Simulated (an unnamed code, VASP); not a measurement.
NbP: VASP beside the unnamed code

```
Nb P
1.0
    -1.66013    1.66013    5.64519
     1.66013   -1.66013    5.64519
     1.66013    1.66013   -5.64519
Nb P
2 2
Direct
  0.75019 0.75019 0.00000
  0.50019 0.00019 0.50000
  0.33244 0.33244 0.00000
  0.08244 0.58244 0.50000
```

Alike in both runs: task single point; functional PBEsol; k mesh 20 × 20 × 20; occupations gaussian, width 0.15 eV; no spin polarisation.

|  | VASP | unnamed code |
| --- | --- | --- |
| version | VASP 6.6.1 | unnamed code |
| potentials or method | VASP PAW PBE potentials, release 64 (Nb_sv, P) | scalar-relativistic, plane waves, PAW |
| plane-wave cutoff (eV) | 500 | 420 |
| valence electrons in the cell | 36 | 36 |

```csv
,VASP,unnamed code,unnamed code less VASP
gap on the k mesh at the Fermi level (eV),none,none,-
pressure (GPa),-0.3,0.0,+0.26
```

VASP's potentials were made for PBE, not for PBEsol. A gap of «none» marks a metal or a gap that the smearing closes.

Run times:

- unnamed code: 27 s of wall time on 2 threads of an Intel Xeon 6975P-C (Granite Rapids), started by `dft run input.yaml --threads 2 --pin off --max-ram 5120MiB --backend cpu --events-out ev --progress --plain --runs-dir out`.

Each run was timed once on a host shared with other jobs, which can slow it. A run may also have computed things that aren't shown. The unnamed code was a development build.
